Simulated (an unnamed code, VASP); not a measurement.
# One calculation of BaF2, two programs

Contents of POSCAR:

```
BaF2
1.0
    0.0000000000      3.1000500000      3.1000500000
    3.1000500000      0.0000000000      3.1000500000
    3.1000500000      3.1000500000      0.0000000000
Ba F
1 2
Direct
    0.0000000000      0.0000000000      0.0000000000
    0.2500000000      0.2500000000      0.2500000000
    0.7500000000      0.7500000000      0.7500000000
```

Contents of INCAR.step1:

```
SYSTEM = BaF2
ALGO = Normal ; EDIFF = 1E-5
ENCUT = 1110 ; GGA = PE
GGA_COMPAT = .FALSE. ; ISMEAR = -1
LASPH = .TRUE. ; LCHARG = .FALSE.
LREAL = .FALSE. ; LWAVE = .TRUE.
NBANDS = 19 ; NELM = 120
PREC = Accurate ; SIGMA = 0.02
```

Contents of INCAR.step2:

```
SYSTEM = BaF2
ALGO = Normal ; EDIFF = 1E-8
ENCUT = 1110 ; GGA_COMPAT = .FALSE.
ISIF = 2 ; ISMEAR = -1
ISTART = 1 ; LASPH = .TRUE.
LCHARG = .FALSE. ; LEFG = .TRUE.
LMIXTAU = .TRUE. ; LREAL = .FALSE.
LWAVE = .FALSE. ; METAGGA = R2SCAN
NBANDS = 19 ; NELM = 120
PREC = Accurate ; SIGMA = 0.02
```

File KPOINTS:

```
k-points
0
G
  7 7 7
  0 0 0
```

Input for the unnamed code:

```yaml
crystal:
  lattice:
    - [0.0, 3.10005, 3.10005]
    - [3.10005, 0.0, 3.10005]
    - [3.10005, 3.10005, 0.0]
  atoms:
    - { symbol: Ba, position: [0.0, 0.0, 0.0] }
    - { symbol: F, position: [0.25, 0.25, 0.25] }
    - { symbol: F, position: [0.75, 0.75, 0.75] }
kpoints:
  mp_grid: { grid: [7, 7, 7] }
scf:
  occupations: { method: fermi_dirac, width: 0.02 }
hamiltonian:
  xc: r2scan
  pseudopotentials: { kind: paw }
output:
  forces: true
  stress: true
  populations: true
  efg: { quadrupole_moments_barn: { Ba: 0.236 }, contact_densities: true }
```

Alike in both runs: task electric field gradients; functional r2SCAN; k mesh 7 × 7 × 7; occupations fermi-dirac, width 0.02 eV; no spin polarisation.

|  | VASP | unnamed code |
| --- | --- | --- |
| version | VASP 6.6.1 | unnamed code |
| potentials or method | VASP PAW PBE potentials, release 64 (Ba_sv, F_h) | plane-wave PAW, scalar-relativistic |
| plane-wave cutoff (eV) | 1110 | 500 |
| valence electrons in the cell | 24 | 24 |

```csv
,VASP,unnamed code,unnamed code less VASP
gap on the k mesh at the Fermi level (eV),7.35,7.42,+0.068
```

VASP's potentials were made for PBE, not for r2SCAN. The functional is the same, so the differences come from potentials, cutoffs and numerics.

Spin-orbit coupling is off throughout.

Cost of the runs:

- unnamed code: 7.1 s of wall time on 1 thread of an Arm Neoverse V1, started by `dft run input.yaml --threads 1 --pin off --max-ram 3072MiB --backend cpu --events-out ev --progress --plain --runs-dir out`.

Each run was timed once on a host shared with other jobs, which can slow it. A time includes anything else that the run computed. The unnamed code was a development build. These times show the scale of the cost.
